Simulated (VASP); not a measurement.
# Y (P6_3/mmc) in VASP: a series of runs

Y is run at these levels: PBE; tasks: single point.

All numbers are computed with VASP 6.6.1; they aren't measurements. Logs are shortened: lines on timing, memory, paths and dates and some standing lists are left out, and cuts for length are marked.

**1. The cell of the first run**

Symmetry: P6_3/mmc, No. 194, hexagonal system. The conventional cell has a = 3.598 Å, b = 3.598 Å, c = 11.584 Å, α = 90.00°, β = 90.00°, γ = 120.00°. Within 4.7 Å of Y (site symmetry -3m) lie 12 Y at 3.56 to 3.60 Å. Y (site symmetry -6m2) has 12 Y at 3.56 to 3.60 Å within 4.7 Å.

**2. Single point, PBE**

File INCAR:

```
PREC = Accurate ; ENCUT = 500
EDIFF = 1E-6 ; ISMEAR = 0
SIGMA = 0.1 ; LREAL = F
LASPH = T ; NELM = 120
ALGO = Normal ; ISIF = 2
LWAVE = F ; LCHARG = F
GGA = PE ; NBANDS = 30
GGA_COMPAT = F
```

File KPOINTS:

```
regular mesh
0
Gamma
  18 18 6
```

File POSCAR:

```
Y
1.0
    3.5982311589      0.0000000000      0.0000000000
   -1.7991155795      3.1161595923      0.0000000000
    0.0000000000      0.0000000000     11.5835726703
Y
4
Direct
    0.0000000000      0.0000000000      0.0000000000
    0.3333333333      0.6666666667      0.2500000000
    0.0000000000      0.0000000000      0.5000000000
    0.6666666667      0.3333333333      0.7500000000
```

Potentials or basis: VASP PAW PBE potentials, release 64 (Y_sv).

Started as:

```
> cat potpaw_PBE.64/Y_sv/POTCAR > POTCAR
> mpirun -np 1 vasp_std > vasp.out
```

OUTCAR:

```text
PREC = Accurate
   ENCUT = 500
   EDIFF = 1E-6
   ISMEAR = 0
   LREAL = F
   LASPH = T
   NELM = 120
   ISIF = 2
   GGA = PE

 ion  position               nearest neighbor table
   1  0.000  0.000  0.000-   2 3.56   4 3.56   4 3.56   2 3.56   4 3.56   2 3.56
   2  0.333  0.667  0.250-   1 3.56   3 3.56   1 3.56   3 3.56   1 3.56   3 3.56
   3  0.000  0.000  0.500-   2 3.56   4 3.56   4 3.56   2 3.56   4 3.56   2 3.56
   4  0.667  0.333  0.750-   1 3.56   3 3.56   1 3.56   3 3.56   1 3.56   3 3.56

  LATTYP: Found a hexagonal cell.
 ALAT       =     3.5982311589
 C/A-ratio  =     3.2192408322

  Lattice vectors:

 A1 = (   3.5982311589,   0.0000000000,   0.0000000000)
 A2 = (  -1.7991155795,   3.1161595923,   0.0000000000)
 A3 = (   0.0000000000,   0.0000000000,  11.5835726703)

Analysis of symmetry for initial positions (statically):
=====================================================================
 Subroutine PRICEL returns:
 Original cell was already a primitive cell.

 Routine SETGRP: Setting up the symmetry group for a
 hexagonal supercell.

 Subroutine GETGRP returns: Found 24 space group operations
 (whereof 12 operations were pure point group operations)
 out of a pool of 24 trial point group operations.

The static configuration has the point symmetry D_3d.
 The point group associated with its full space group is D_6h.

Analysis of symmetry for dynamics (positions and initial velocities):
=====================================================================
 Subroutine PRICEL returns:
 Original cell was already a primitive cell.

 Routine SETGRP: Setting up the symmetry group for a
 hexagonal supercell.

 Subroutine GETGRP returns: Found 24 space group operations
 (whereof 12 operations were pure point group operations)
 out of a pool of 24 trial point group operations.

The dynamic configuration has the point symmetry D_3d.
 The point group associated with its full space group is D_6h.

 Subroutine INISYM returns: Found 24 space group operations
 (whereof 12 operations are pure point group operations),
 and found     1 'primitive' translations

----------------------------------------------------------------------------------------

                                     Primitive cell

  volume of cell :     129.8827

[... 90 lines left out ...]
   ENCUT  =  500.0 eV  36.75 Ry    6.06 a.u.   6.56  6.56 21.12*2*pi/ulx,y,z
   NELM   =    120;   NELMIN=  2; NELMDL= -5     # of ELM steps
   EDIFF  = 0.1E-05   stopping-criterion for ELM
   LREAL  =      F    real-space projection
   EDIFFG = 0.1E-04   stopping-criterion for IOM
   NSW    =      0    number of steps for IOM
   IBRION =     -1    ionic relax: 0-MD 1-quasi-New 2-CG
   NFREE  =      0    steps in history (QN), initial steepest desc. (CG)
   ISIF   =      2    stress and relaxation
   ISYM   =      2    0-nonsym 1-usesym 2-fastsym
   POTIM  = 0.5000    time-step for ionic-motion
   TEBEG  =    0.0;   TEEND  =   0.0 temperature during run
   PSTRESS=    0.0 pullay stress
   NELECT =      44.0000    total number of electrons
   NUPDOWN=      -1.0000    fix difference up-down
   EMIN   =  10.00;   EMAX   =-10.00  energy-range for DOS
   EFERMI =   0.00;   METHOD = LEGACY
   ISMEAR =     0;   SIGMA  =   0.10  broadening in eV -4-tet -1-fermi 0-gaus
   EFERMI_NEDOS =   21; number of points for ismear=-14 and -15
   IALGO  =     38    algorithm
   IMIX   =      4    mixing-type and parameters
     AMIX     =   0.40;   BMIX     =  1.00
     AMIX_MAG =   1.60;   BMIX_MAG =  1.00
  volume/ion in A,a.u.               =      32.47       219.12
  Fermi-wavevector in a.u.,A,eV,Ry     =   1.141236  2.156623 17.720481  1.302419
  Thomas-Fermi vector in A             =   2.277936
   LORBIT       =      0    0 simple, 1 ext, 2 COOP (PROOUT), +10 PAW based schemes
   GGA     = PE    functional components
   LHFCALC =     F    Hartree Fock is set to
   AEXX    =    0.0000 exact exchange contribution
   IVDW    =     0    specifies the selected vdW correction
   LEPSILON=     F    determine dielectric tensor
   LRPA    =     F    only Hartree local field effects (RPA)
 non-spin polarized calculation
 Gauss-broadening in eV      SIGMA  =   0.10
  energy-cutoff  :      500.00
  volume of cell :      129.88
 maximum number of plane-waves:      3354
 NGX is ok and might be reduce to    28

 number of electron      43.9999999 magnetization

 Free energy of the ion-electron system (eV)
  ---------------------------------------------------
  ext. energy  EPLUGINS =         0.00000000
  ---------------------------------------------------
  free energy    TOTEN  =       -25.71639612 eV

  energy without entropy =      -25.68387748  energy(sigma->0) =      -25.70013680

 E-fermi :   3.0934     XC(G=0):  -9.4691

 val. band max:        3.0920617292   @ k =   0.4444   0.1111   0.3333
 cond. band min:       3.0935894601   @ k =   0.1667   0.1111   0.3333
 fundamental gap:      0.0015277309
 Fermi energy:         3.0934411057

 k-point     1 :       0.0000    0.0000    0.0000
  band No.  band energies     occupation
      1     -39.5808      2.00000
      2     -39.5511      2.00000
      3     -39.5404      2.00000
      4     -39.5104      2.00000
      5     -19.8555      2.00000
      6     -19.5825      2.00000
[... 781 lines left out ...]
     29       5.0055      0.00000
     30       5.8960      0.00000

 [... further k-points ...]

------------------------ aborting loop because EDIFF is reached ----------------------------------------

  FORCE on cell =-STRESS in cart. coord.  units (eV):
  Direction    XX          YY          ZZ          XY          YZ          ZX
  --------------------------------------------------------------------------------------
  -------------------------------------------------------------------------------------
  Total       -0.0983997     -0.0983997     -0.1550003      0.0000000      0.0000000      0.0000000
  in kB       -1.2138172     -1.2138172     -1.9120177      0.0000000      0.0000000      0.0000000
  external PRESSURE =      -1.4465507 kB  Pullay stress =       0.0000000 kB

 VOLUME and BASIS-vectors are now :
 -----------------------------------------------------------------------------
  energy-cutoff  :      500.00
  volume of cell :      129.88
      direct lattice vectors                 reciprocal lattice vectors
     3.598231159  0.000000000  0.000000000     0.277914330  0.160453913  0.000000000
    -1.799115580  3.116159592  0.000000000     0.000000000  0.320907826  0.000000000
     0.000000000  0.000000000 11.583572670     0.000000000  0.000000000  0.086329152

 POSITION                                       TOTAL-FORCE (eV/Angst)
 -----------------------------------------------------------------------------------
      0.00000      0.00000      0.00000         0.000000      0.000000      0.000000
     -0.00000      2.07744      2.89589        -0.000000     -0.000000      0.000000
      0.00000      0.00000      5.79179         0.000000      0.000000      0.000000
      1.79912      1.03872      8.68768        -0.000000      0.000000     -0.000000
 -----------------------------------------------------------------------------------
    total drift:                                0.000000     -0.000000      0.000000

  FREE ENERGIE OF THE ION-ELECTRON SYSTEM (eV)
  ---------------------------------------------------
  free  energy   TOTEN  =       -25.7163961175 eV

  energy  without entropy=      -25.6838774752  energy(sigma->0) =      -25.70013680
```

stdout:

```text
POSCAR found type information on POSCAR Y
 POSCAR found :  1 types and       4 ions
 scaLAPACK will be used
 LDA part: xc-table for (Slater+PW92), standard interpolation
 POSCAR, INCAR and KPOINTS ok, starting setup
 FFT: planning ... GRIDC
 FFT: planning ... GRID_SOFT
 FFT: planning ... GRID
 WAVECAR not read
 entering main loop
```

It took 14 min on 1 thread of Oxide Virtual Turin-like, shared host; peak memory 0.52 GiB.

What came out:

* Free energy: -25.7164 eV
* Pressure: -0.1 GPa
* Band gap on the k mesh: zero (bands 22 and 23 overlap by 1.19 eV)

**3. Single point, PBE (strain along c alone, the other axes held: +2.0 %)**

File INCAR:

```
SYSTEM = Y
ALGO     = Normal         ! electronic algorithm
EDIFF    = 1E-6           ! SCF threshold, eV
ENCUT    = 500            ! plane-wave cutoff, eV
GGA      = PE             ! functional
GGA_COMPAT= .FALSE.      
ISIF     = 2              ! what is computed and relaxed
ISMEAR   = 0              ! smearing method
LASPH    = .TRUE.         ! aspherical terms in the spheres
LCHARG   = .TRUE.         ! write CHGCAR
LELF     = .TRUE.         ! ELF
LREAL    = .FALSE.        ! projectors in reciprocal space
LVHAR    = .TRUE.       
LWAVE    = .FALSE.        ! write WAVECAR
NBANDS   = 30             ! bands
NELM     = 120            ! most SCF steps
PREC     = Accurate       ! precision mode
SIGMA    = 0.1            ! smearing width, eV
```

File KPOINTS:

```
k-points
0
G
  18 18 6
  0 0 0
```

Changes to POSCAR since step 2:

```diff
@@ -4,3 +4,3 @@
    -1.7991155795      3.1161595923      0.0000000000
-    0.0000000000      0.0000000000     11.5835726703
+    0.0000000000      0.0000000000     11.8152441237
 Y
```

Potentials or basis: VASP PAW PBE potentials, release 64 (Y_sv).

Started as:

```
> cat potpaw_PBE.64/Y_sv/POTCAR > POTCAR
> mpirun -np 1 vasp_std > vasp.out
```

OUTCAR:

```text
SYSTEM = Y
   EDIFF = 1E-6
   ENCUT = 500
   GGA = PE
   ISIF = 2
   ISMEAR = 0
   LASPH = .TRUE.
   LREAL = .FALSE.
   NELM = 120
   PREC = Accurate

 ion  position               nearest neighbor table
   1  0.000  0.000  0.000-   2 3.61   4 3.61   4 3.61   2 3.61   4 3.61   2 3.61
   2  0.333  0.667  0.250-   1 3.61   3 3.61   1 3.61   3 3.61   1 3.61   3 3.61
   3  0.000  0.000  0.500-   2 3.61   4 3.61   4 3.61   2 3.61   4 3.61   2 3.61
   4  0.667  0.333  0.750-   1 3.61   3 3.61   1 3.61   3 3.61   1 3.61   3 3.61

  LATTYP: Found a hexagonal cell.
 ALAT       =     3.5982311589
 C/A-ratio  =     3.2836256488

  Lattice vectors:

 A1 = (   3.5982311589,   0.0000000000,   0.0000000000)
 A2 = (  -1.7991155795,   3.1161595923,   0.0000000000)
 A3 = (   0.0000000000,   0.0000000000,  11.8152441237)

Analysis of symmetry for initial positions (statically):
=====================================================================
 Subroutine PRICEL returns:
 Original cell was already a primitive cell.

 Routine SETGRP: Setting up the symmetry group for a
 hexagonal supercell.

 Subroutine GETGRP returns: Found 24 space group operations
 (whereof 12 operations were pure point group operations)
 out of a pool of 24 trial point group operations.

The static configuration has the point symmetry D_3d.
 The point group associated with its full space group is D_6h.

Analysis of symmetry for dynamics (positions and initial velocities):
=====================================================================
 Subroutine PRICEL returns:
 Original cell was already a primitive cell.

 Routine SETGRP: Setting up the symmetry group for a
 hexagonal supercell.

 Subroutine GETGRP returns: Found 24 space group operations
[... 123 lines left out ...]
   ISMEAR =     0;   SIGMA  =   0.10  broadening in eV -4-tet -1-fermi 0-gaus
   EFERMI_NEDOS =   21; number of points for ismear=-14 and -15
   IALGO  =     38    algorithm
   IMIX   =      4    mixing-type and parameters
     AMIX     =   0.40;   BMIX     =  1.00
     AMIX_MAG =   1.60;   BMIX_MAG =  1.00
  volume/ion in A,a.u.               =      33.12       223.51
  Fermi-wavevector in a.u.,A,eV,Ry     =   1.133727  2.142434 17.488077  1.285337
  Thomas-Fermi vector in A             =   2.270430
   LORBIT       =      0    0 simple, 1 ext, 2 COOP (PROOUT), +10 PAW based schemes
   GGA     = PE    functional components
   LHFCALC =     F    Hartree Fock is set to
   AEXX    =    0.0000 exact exchange contribution
   IVDW    =     0    specifies the selected vdW correction
   LEPSILON=     F    determine dielectric tensor
   LRPA    =     F    only Hartree local field effects (RPA)
 non-spin polarized calculation
 Gauss-broadening in eV      SIGMA  =   0.10
  energy-cutoff  :      500.00
  volume of cell :      132.48
 maximum number of plane-waves:      3417
 NGX is ok and might be reduce to    28

 number of electron      44.0000001 magnetization

 Free energy of the ion-electron system (eV)
  ---------------------------------------------------
  ext. energy  EPLUGINS =         0.00000000
  ---------------------------------------------------
  free energy    TOTEN  =       -25.70091973 eV

  energy without entropy =      -25.66750154  energy(sigma->0) =      -25.68421063

 E-fermi :   3.0008     XC(G=0):  -9.3931

 val. band max:        2.9962019925   @ k =   0.4444   0.1111   0.3333
 cond. band min:       3.0044858669   @ k =   0.1667   0.1111   0.3333
 fundamental gap:      0.0082838744
 Fermi energy:         3.0007622834

 k-point     1 :       0.0000    0.0000    0.0000
  band No.  band energies     occupation
      1     -39.7264      2.00000
      2     -39.7012      2.00000
      3     -39.6923      2.00000
      4     -39.6669      2.00000
      5     -19.9629      2.00000
      6     -19.7184      2.00000
[... 781 lines left out ...]
     29       4.7861      0.00000
     30       5.7860      0.00000

 [... further k-points ...]

------------------------ aborting loop because EDIFF is reached ----------------------------------------

  FORCE on cell =-STRESS in cart. coord.  units (eV):
  Direction    XX          YY          ZZ          XY          YZ          ZX
  --------------------------------------------------------------------------------------
  -------------------------------------------------------------------------------------
  Total       -0.3928273     -0.3928273     -1.4248742      0.0000000     -0.0000000     -0.0000000
  in kB       -4.7507354     -4.7507354    -17.2319991      0.0000000     -0.0000000     -0.0000000
  external PRESSURE =      -8.9111566 kB  Pullay stress =       0.0000000 kB

 VOLUME and BASIS-vectors are now :
 -----------------------------------------------------------------------------
  energy-cutoff  :      500.00
  volume of cell :      132.48
      direct lattice vectors                 reciprocal lattice vectors
     3.598231159  0.000000000  0.000000000     0.277914330  0.160453913  0.000000000
    -1.799115580  3.116159592  0.000000000     0.000000000  0.320907826  0.000000000
     0.000000000  0.000000000 11.815244124     0.000000000  0.000000000  0.084636423

 POSITION                                       TOTAL-FORCE (eV/Angst)
 -----------------------------------------------------------------------------------
      0.00000      0.00000      0.00000         0.000000      0.000000     -0.000000
     -0.00000      2.07744      2.95381         0.000000     -0.000000      0.000000
      0.00000      0.00000      5.90762         0.000000      0.000000     -0.000000
      1.79912      1.03872      8.86143        -0.000000      0.000000     -0.000000
 -----------------------------------------------------------------------------------
    total drift:                                0.000000     -0.000000      0.000000

  FREE ENERGIE OF THE ION-ELECTRON SYSTEM (eV)
  ---------------------------------------------------
  free  energy   TOTEN  =       -25.7009197251 eV

  energy  without entropy=      -25.6675015431  energy(sigma->0) =      -25.68421063
```

OSZICAR:

```text
N       E                     dE             d eps       ncg     rms          rms(c)
DAV:   1     0.217389231346E+03    0.21739E+03   -0.21540E+04  8880   0.136E+03
DAV:   2    -0.447157853910E+01   -0.22186E+03   -0.21551E+03 10146   0.324E+02
DAV:   3    -0.251206995344E+02   -0.20649E+02   -0.19940E+02 14704   0.540E+01
DAV:   4    -0.264537740502E+02   -0.13331E+01   -0.13267E+01 12808   0.139E+01
DAV:   5    -0.264954708407E+02   -0.41697E-01   -0.41688E-01 12798   0.234E+00    0.445E+01
DAV:   6    -0.258284837076E+02    0.66699E+00   -0.88706E-01  9290   0.476E+00    0.274E+01
DAV:   7    -0.257213240864E+02    0.10716E+00   -0.16913E+00 10206   0.606E+00    0.242E+00
DAV:   8    -0.257028544896E+02    0.18470E-01   -0.34823E-01 10756   0.259E+00    0.152E+00
DAV:   9    -0.257012628489E+02    0.15916E-02   -0.92475E-03 12820   0.528E-01    0.573E-01
DAV:  10    -0.257009364444E+02    0.32640E-03   -0.40080E-03 11224   0.397E-01    0.788E-01
DAV:  11    -0.257009365714E+02   -0.12701E-06   -0.10600E-03 11096   0.215E-01    0.179E-01
DAV:  12    -0.257009206818E+02    0.15890E-04   -0.12090E-04 11398   0.706E-02    0.438E-02
DAV:  13    -0.257009205436E+02    0.13820E-06   -0.13984E-05 11048   0.194E-02    0.667E-02
DAV:  14    -0.257009194970E+02    0.10466E-05   -0.11116E-05  9206   0.259E-02    0.316E-03
DAV:  15    -0.257009197251E+02   -0.22809E-06   -0.17733E-06  7010   0.646E-03
   1 F= -.25700920E+02 E0= -.25684211E+02  d E =-.334182E-01
```

stdout:

```text
POSCAR found type information on POSCAR Y
 POSCAR found :  1 types and       4 ions
 scaLAPACK will be used
 LDA part: xc-table for (Slater+PW92), standard interpolation
 POSCAR, INCAR and KPOINTS ok, starting setup
 FFT: planning ... GRIDC
 FFT: planning ... GRID_SOFT
 FFT: planning ... GRID
 WAVECAR not read
 entering main loop
```

Run time: 16 min. Hardware: 1 thread of Oxide Virtual Turin-like, shared host; peak memory 0.53 GiB.

What came out:

```yaml
Free_energy: -25.7009 eV
Pressure: -0.9 GPa
Band_gap_on_the_k_mesh: zero (bands 22 and 23 overlap by 1.09 eV)
```

Caveat: the cell differs from its parent crystal (strain along c alone, the other axes held: +2.0 %).
